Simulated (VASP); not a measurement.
Wanted: the native input for a VASP 6.6.1 run.

```
Task                   : relaxation of cell and atoms
Functional             : PBE
Potentials or basis    : VASP PAW PBE potentials, release 64 (Ru_pv, Br)
Cutoff                 : 500 eV
k mesh                 : 6 × 6 × 1
Occupations            : fermi-dirac, width 0.02 eV
Spin                   : no spin polarisation
Dipole correction      : yes
Further INCAR settings : ALGO = Normal; EDIFF = 1e-07; NELMDL = -8; IBRION = 2; EDIFFG = -0.005; NSW = 80; ISIF = 3
```

The structure of RuBr2 lies in POSCAR:

```
RuBr2
1.0
    3.9376770400      0.0000000000      0.0000000000
   -1.9688385200      3.4101283485      0.0000000000
    0.0000000000      0.0000000000     18.0000000000
Ru Br
1 2
Direct
    0.0000000000      0.0000000000      0.5000000000
    0.3333333333      0.6666666667      0.5888904402
    0.6666666667      0.3333333333      0.4111095598
```

The input as run:

INCAR

```
SYSTEM = RuBr2
ALGO     = Normal         ! electronic algorithm
DIPOL    = 0.5 0.5 0.500
EDIFF    = 1E-7           ! SCF threshold, eV
EDIFFG   = -0.005         ! ionic threshold
ENCUT    = 500            ! plane-wave cutoff, eV
GGA      = PE             ! functional
GGA_COMPAT= .False.      
IBRION   = 2              ! ionic algorithm
IDIPOL   = 3            
ISIF     = 3              ! what is computed and relaxed
ISMEAR   = -1             ! smearing method
LASPH    = .True.         ! aspherical terms in the spheres
LATTICE_CONSTRAINTS= .TRUE. .TRUE. .FALSE.
LCHARG   = .False.        ! write CHGCAR
LDIPOL   = .True.       
LREAL    = .False.        ! projectors in reciprocal space
LWAVE    = .False.        ! write WAVECAR
NELM     = 120            ! most SCF steps
NELMDL   = -8           
NELMIN   = 4            
NSW      = 80             ! ionic steps
PREC     = Accurate       ! precision mode
SIGMA    = 0.02           ! smearing width, eV
```

KPOINTS

```
k-points
0
Gamma
  6 6 1
  0 0 0
```

Potentials or basis: VASP PAW PBE potentials, release 64 (Ru_pv, Br).

Command:

```sh
$ cat potpaw_PBE.64/Ru_pv/POTCAR potpaw_PBE.64/Br/POTCAR > POTCAR
$ mpirun -np 1 vasp_std > vasp.out
```

Results of the run:

```yaml
Relaxed_cell: a = 3.778 Å, b = 3.778 Å, c = 18.000 Å, α = 90.00°, β = 90.00°, γ = 120.00°
Space_group_after_relaxing_to_0.1_Å: P-3m1 (No. 164)
Energy_gained_by_relaxing: 307.6 meV/atom
Ionic_steps: 11
Band_gap_on_the_k_mesh: 1.22 eV
```

Caveat: the relaxation moved the vacuum too, so the length across it says nothing of the material.

Run time: 4.6 min on 1 thread of Intel(R) Xeon(R) Platinum 8488C (Sapphire Rapids), on a shared host, peak memory 0.37 GiB.
